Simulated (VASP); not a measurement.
Write the native input for VASP 6.6.1 that does the following.

| Item | Value |
| --- | --- |
| Task | relaxation of cell and atoms |
| Functional | PBE |
| Potentials or basis | VASP PAW PBE potentials, release 64 (Ga_d, Sb) |
| Cutoff | 500 eV |
| k mesh | 16 × 16 × 16 |
| Occupations | gaussian, width 0.1 eV |
| Spin | no spin polarisation |
| Dipole correction | no |
| Further INCAR settings | ALGO = Normal; EDIFF = 1e-07; IBRION = 2; EDIFFG = -0.01; NSW = 100; ISIF = 3 |

The structure of GaSb lies in POSCAR:

```
GaSb
1.0
   -1.9471597591      1.9471597591      3.4602245739
    1.9471597591     -1.9471597591      3.4602245739
    1.9471597591      1.9471597591     -3.4602245739
Ga Sb
1 1
Direct
    0.2475931052      0.2475931052      0.0000000000
    0.8553794848      0.8553794848      0.0000000000
```

The cell was generated, and may not be a known phase.

One way to write it, as run:

INCAR

```
ALGO = Normal
EDIFF = 1E-7
EDIFFG = -0.01
ENCUT = 500
GGA = PE
GGA_COMPAT = F
IBRION = 2
ISIF = 3
ISMEAR = 0
LASPH = T
LCHARG = F
LREAL = F
LWAVE = F
NELM = 120
NELMIN = 4
NSW = 100
PREC = Accurate
SIGMA = 0.1
```

KPOINTS

```
k-points
0
Gamma
  16 16 16
```

Potentials or basis: VASP PAW PBE potentials, release 64 (Ga_d, Sb).

Run with:

```sh
$ cat potpaw_PBE.64/Ga_d/POTCAR potpaw_PBE.64/Sb/POTCAR > POTCAR
$ mpirun -np 1 vasp_std > vasp.out
```

It gave:

```yaml
Relaxed_volume: 26.41 Å³/atom
Relaxed_cell: a = 4.457 Å, b = 4.457 Å, c = 4.457 Å, α = 128.44°, β = 128.44°, γ = 75.91°
Space_group_after_relaxing_to_0.1_Å: I4mm (No. 107)
Energy_gained_by_relaxing: 0.8 meV/atom
Ionic_steps: 8
Pressure_after_relaxing: -0.1 GPa
Band_gap_on_the_k_mesh: zero (bands 9 and 10 overlap by 2.69 eV)
```

Caveat: spin-orbit coupling is left out, which moves the levels of the heavy elements.

It took 23 min on 1 thread of Oxide Virtual Turin-like Processor, with other jobs on the host, peak memory 0.37 GiB.
